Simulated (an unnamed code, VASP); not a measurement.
Ga4P4CO: VASP beside the unnamed code

Contents of INCAR:

```
PREC = Accurate
ENCUT = 520
EDIFF = 1E-6
ISMEAR = 0
SIGMA = 0.05
LREAL = False
LASPH = True
NELM = 120
ALGO = Normal
ISIF = 2
LWAVE = False
LCHARG = False
LDIPOL = True
IDIPOL = 3
DIPOL = 0.5 0.5 0.250
GGA = PE
IVDW = 12
NBANDS = 52
GGA_COMPAT = False
NELMDL = -8
```

File KPOINTS:

```
Automatic mesh
0
Gamma
  6 6 1
```

POSCAR

```
Ga4P4CO
1.0
    7.7624158061      0.0000000000      0.0000000000
   -3.8812079030      6.7224492828      0.0000000000
    0.0000000000      0.0000000000     18.3968054281
Ga P C O
4 4 1 1
Direct
    0.1666666667      0.3333333333      0.2389983112
    0.1666666667      0.8333333333      0.2389983112
    0.6666666667      0.3333333333      0.2389983112
    0.6666666667      0.8333333333      0.2389983112
    0.3333333333      0.1666666667      0.2174290540
    0.3333333333      0.6666666667      0.2174290540
    0.8333333333      0.1666666667      0.2174290540
    0.8333333333      0.6666666667      0.2174290540
    0.4576047378      0.5423952622      0.3346670949
    0.5423952622      0.4576047378      0.3346670949
```

Input for the unnamed code:

```yaml
crystal:
  lattice:
    - [7.7624158061, 0.0, 0.0]
    - [-3.881207903, 6.7224492828, 0.0]
    - [0.0, 0.0, 18.3968054281]
  atoms:
    - { symbol: Ga, position: [0.1666666667, 0.3333333333, 0.2389983112] }
    - { symbol: Ga, position: [0.1666666667, 0.8333333333, 0.2389983112] }
    - { symbol: Ga, position: [0.6666666667, 0.3333333333, 0.2389983112] }
    - { symbol: Ga, position: [0.6666666667, 0.8333333333, 0.2389983112] }
    - { symbol: P, position: [0.3333333333, 0.1666666667, 0.217429054] }
    - { symbol: P, position: [0.3333333333, 0.6666666667, 0.217429054] }
    - { symbol: P, position: [0.8333333333, 0.1666666667, 0.217429054] }
    - { symbol: P, position: [0.8333333333, 0.6666666667, 0.217429054] }
    - { symbol: C, position: [0.4576047378, 0.5423952622, 0.3346670949] }
    - { symbol: O, position: [0.5423952622, 0.4576047378, 0.3346670949] }
basis:
  ecutwfc: 420
kpoints:
  mp_grid: { grid: [6, 6, 1] }
hamiltonian:
  xc: pbe
  pseudopotentials: { kind: paw, paw: { folder: soft_1 } }
  dispersion: d3bj
scf:
  occupations: { method: gaussian, width: 0.05 }
output:
  forces: true
  eigenvalues: true
efield:
  axis: 3
  dipole_correction: true
  ramp_width: 0.04
```

Alike in both runs: task single point; functional PBE; dispersion D3(BJ); k mesh 6 × 6 × 1; occupations gaussian, width 0.05 eV; no spin polarisation.

|  | VASP | unnamed code |
| --- | --- | --- |
| version | VASP 6.6.1 | unnamed code |
| potentials or method | VASP PAW PBE potentials, release 64 (Ga_d, P, C, O) | scalar-relativistic, plane waves, PAW |
| plane-wave cutoff (eV) | 520 | 420 |
| valence electrons in the cell | 82 | 82 |

|  | VASP | unnamed code | unnamed code less VASP |
| --- | --- | --- | --- |
| gap on the k mesh at the Fermi level (eV) | 1.03 | 1.02 | -0.004 |
| least direct gap on the mesh (eV) | 1.34 | 1.33 | -0.005 |
| rms of the force components (eV/Å) | 0.723 | 0.598 | -0.1249 |

Atom by atom the forces differ by 0.225 eV/Å (rms over components).

Noted on VASP's run: the standard files for N, O and F lose accuracy on very short bonds.

How long it took:

- unnamed code: 79 s of wall time on 1 thread of an Arm Neoverse V1, started by `dft run input.yaml --threads 1 --pin off --max-ram 3072MiB --backend cpu --events-out ev --progress --plain --runs-dir out`.

Each time is that of a single run on a host shared with other jobs, which can slow it. A run may also have computed things that aren't shown. The unnamed code was a development build.
